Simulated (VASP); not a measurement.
**C2NH3: single point with PBE**

System: C2NH3, in a box.

```
C N H
1.0
    14.02824    0.00000    0.00000
     0.00000   14.50000    0.00000
     0.00000    0.00000   15.00000
C N H
2 1 3
Direct
  0.42056 0.49201 0.48935
  0.52418 0.49114 0.49085
  0.60696 0.49043 0.49207
  0.39371 0.43961 0.44291
  0.39217 0.47731 0.55603
  0.39438 0.55981 0.46792
```

| Item | Value |
| --- | --- |
| Program | VASP 6.6.1 |
| Task | single point |
| Functional | PBE |
| Potentials or basis | VASP PAW PBE potentials, release 64 (C, N, H) |
| Cutoff | 520 eV |
| k mesh | 1 × 1 × 1 |
| Occupations | gaussian, width 0.005 eV |
| Spin | no spin polarisation |

```json
{
  "Largest force": "0.413 eV/Å",
  "Gap between the frontier levels": "7.26 eV"
}
```

Forces in eV/Å, atoms in the order of the input:
```
C    0.017  0.000  0.001
C   -0.409  0.004 -0.006
N    0.413 -0.004  0.006
H   -0.007 -0.014 -0.012
H   -0.007 -0.004  0.018
H   -0.007  0.017 -0.006
```

Levels at points of the mesh, in eV from the valence-band top:
```tsv
k point	band 6	band 7	band 8	band 9	band 10	band 11
(0.00, 0.00, 0.00)	-0.43	0.00	0.00	7.26	7.66	7.66
```

It took 2.4 min on 1 thread of Oxide Virtual Turin-like Processor, with other jobs on the host, peak memory 1.8 GiB.
